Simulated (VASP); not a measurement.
# Hg in VASP: notebook, part 2 of 2

VASP 6.6.1. The steps go on from the part before.

## (4) Single point, PBE (xy shear strain of +4 %)

Contents of INCAR:

```
PREC = Accurate
ENCUT = 520
EDIFF = 1E-7
ISMEAR = -1
SIGMA = 0.05
LREAL = F
LASPH = T
NELM = 60
ALGO = Normal
ISIF = 2
LWAVE = F
LCHARG = F
GGA = PE
NBANDS = 12
```

Contents of KPOINTS:

```
Automatic mesh
0
Gamma
  16 16 16
```

Contents of POSCAR:

```
Hg
1.0
   -1.9069389105      1.9069389105      1.9458560311
    1.9069389105     -1.9069389105      1.9458560311
    1.9847731517      1.9847731517     -1.9458560311
Hg
1
Direct
    0.0000000000      0.0000000000      0.0000000000
```

Potentials or basis: VASP PAW PBE potentials, release 64 (Hg).

Run with:

```bash
> cat potpaw_PBE.64/Hg/POTCAR > POTCAR
> mpirun -np 1 vasp_std > vasp.out
```

OUTCAR:

```text
PREC = Accurate
   ENCUT = 520
   EDIFF = 1E-7
   ISMEAR = -1
   LREAL = F
   LASPH = T
   NELM = 60
   ISIF = 2
   GGA = PE

 ion  position               nearest neighbor table
   1  0.000  0.000  0.000-

  LATTYP: Found a face centered orthorhombic cell.
 ALAT       =     3.8917120622
 B/A-ratio  =     1.3859292911
 C/A-ratio  =     1.4424978336

  Lattice vectors:

 A1 = (   3.8917120622,   0.0778342412,   0.0000000000)
 A2 = (   1.9847731517,   1.9847731517,   1.9458560311)
 A3 = (   1.9069389105,  -1.9069389105,   1.9458560311)

Analysis of symmetry for initial positions (statically):
=====================================================================
 Subroutine PRICEL returns:
 Original cell was already a primitive cell.

 Routine SETGRP: Setting up the symmetry group for a
 face centered orthorhombic supercell.

 Subroutine GETGRP returns: Found  8 space group operations
 (whereof  8 operations were pure point group operations)
 out of a pool of  8 trial point group operations.

The static configuration has the point symmetry D_2h.

Analysis of symmetry for dynamics (positions and initial velocities):
[... 159 lines left out ...]
 val. band max:        1.1398188084   @ k =  -0.4375   0.4375   0.3750
 cond. band min:       1.1755522370   @ k =   0.4375   0.0000   0.0625
 fundamental gap:      0.0357334285
 Fermi energy:         1.1513540320

 k-point     1 :       0.0000    0.0000    0.0000
  band No.  band energies     occupation
      1      -6.2186      2.00000
      2      -5.3687      2.00000
      3      -5.2936      2.00000
      4      -5.2160      2.00000
      5      -4.7123      2.00000
      6      -4.7070      2.00000
      7      14.1134      0.00000
      8      14.6927      0.00000
      9      14.9107      0.00000
     10      15.5282      0.00000
     11      15.6362      0.00000
     12      16.1299      0.00000
[... 331 lines left out ...]
 k-point    24 :      -0.0625    0.0625    0.0000
  band No.  band energies     occupation
      1      -6.1242      2.00000
      2      -5.3316      2.00000
      3      -5.2869      2.00000
      4      -5.2284      2.00000
      5      -4.7235      2.00000
      6      -4.7137      2.00000
      7      14.0256      0.00000
      8      14.1939      0.00000
      9      14.3234      0.00000
     10      15.3084      0.00000
     11      15.4459      0.00000
     12      15.5718      0.00000

 [... further k-points ...]
[... 5 lines left out ...]
  --------------------------------------------------------------------------------------
  -------------------------------------------------------------------------------------
  Total        0.0081318      0.0081318      0.0245720     -0.0246360      0.0000000      0.0000000
  in kB        0.4422621      0.4422621      1.3363879     -1.3398687      0.0000000      0.0000000
  external PRESSURE =       0.7403040 kB  Pullay stress =       0.0000000 kB

 VOLUME and BASIS-vectors are now :
 -----------------------------------------------------------------------------
  energy-cutoff  :      520.00
  volume of cell :       29.46
      direct lattice vectors                 reciprocal lattice vectors
    -1.906938911  1.906938911  1.945856031    -0.005141183  0.257059141  0.256956317
     1.906938911 -1.906938911  1.945856031     0.257059141 -0.005141183  0.256956317
     1.984773152  1.984773152 -1.945856031     0.251917958  0.251917958  0.000000000

 POSITION                                       TOTAL-FORCE (eV/Angst)
 -----------------------------------------------------------------------------------
      0.00000      0.00000      0.00000         0.000000     -0.000000      0.000000
 -----------------------------------------------------------------------------------
    total drift:                               -0.000000     -0.000000     -0.000000

  FREE ENERGIE OF THE ION-ELECTRON SYSTEM (eV)
  ---------------------------------------------------
  free  energy   TOTEN  =        -0.1803437590 eV

  energy  without entropy=       -0.1783779222  energy(sigma->0) =       -0.17936084
```

OSZICAR:

```text
N       E                     dE             d eps       ncg     rms          rms(c)
DAV:   1     0.730685508281E+02    0.73069E+02   -0.63635E+03 15608   0.930E+02
DAV:   2     0.117792234442E+01   -0.71891E+02   -0.67147E+02 16396   0.220E+02
DAV:   3    -0.191944943814E+00   -0.13699E+01   -0.13690E+01 17484   0.339E+01
DAV:   4    -0.193364423571E+00   -0.14195E-02   -0.14195E-02 16380   0.117E+00
DAV:   5    -0.193366684730E+00   -0.22612E-05   -0.22611E-05 17340   0.444E-02    0.175E+00
DAV:   6    -0.180627591243E+00    0.12739E-01   -0.33658E-02 17504   0.201E+00    0.142E+00
DAV:   7    -0.180128526171E+00    0.49907E-03   -0.44457E-03 16916   0.618E-01    0.690E-01
DAV:   8    -0.180316327580E+00   -0.18780E-03   -0.55214E-04 15584   0.273E-01    0.253E-02
DAV:   9    -0.180340555042E+00   -0.24227E-04   -0.17275E-05 16716   0.353E-02    0.711E-03
DAV:  10    -0.180343814584E+00   -0.32595E-05   -0.41453E-06 15616   0.199E-02    0.980E-04
DAV:  11    -0.180343759006E+00    0.55578E-07   -0.24117E-08 11996   0.115E-03
   1 F= -.18034376E+00 E0= -.17936084E+00  d E =-.196584E-02
```

stdout:

```text
POSCAR found type information on POSCAR Hg
 POSCAR found :  1 types and       1 ions
 scaLAPACK will be used
 LDA part: xc-table for (Slater+PW92), standard interpolation
 POSCAR, INCAR and KPOINTS ok, starting setup
 FFT: planning ... GRIDC
 FFT: planning ... GRID_SOFT
 FFT: planning ... GRID
 WAVECAR not read
 entering main loop
```

It took 90 s on 1 thread of Intel Xeon Platinum 8488C (Sapphire Rapids), shared host; peak memory 0.33 GiB.

Results:

* Free energy: -0.1803 eV
* Pressure: 0.1 GPa
* Band gap on the k mesh: zero (band 6 reaches 2.92 eV, above the bottom of band 7 at 0.55 eV)

Caveat: the cell differs from its parent crystal (xy shear strain of +4 %); spin-orbit coupling is left out, which moves the levels of the heavy elements.

## (5) The runs side by side

| task | cell | cutoff (eV) | gap on the mesh (eV) | pressure (GPa) |
| --- | --- | --- | --- | --- |
| single point | a = 3.370 Å, angles 109.5°, 1 atom | 520 | none | 0.1 |
| relaxation of cell and atoms | relaxed from a = 3.125 Å, angles 109.5°, 1 atom | 600 | none | 0.0 |
| single point | a = 3.326, b = 3.326, c = 3.415 Å, angles 109.5, 109.5, 108.4°, 1 atom | 520 | none | 0.1 |

Alike in all rows: level PBE; potentials or basis VASP PAW PBE potentials, release 64 (Hg); no spin polarisation; k mesh 16 × 16 × 16; smearing fermi-dirac 0.05 eV.

Caveats: spin-orbit coupling is left out, which moves the levels of the heavy elements.

Total energies depend on the potentials used, so only differences within one code and one set of settings carry meaning.
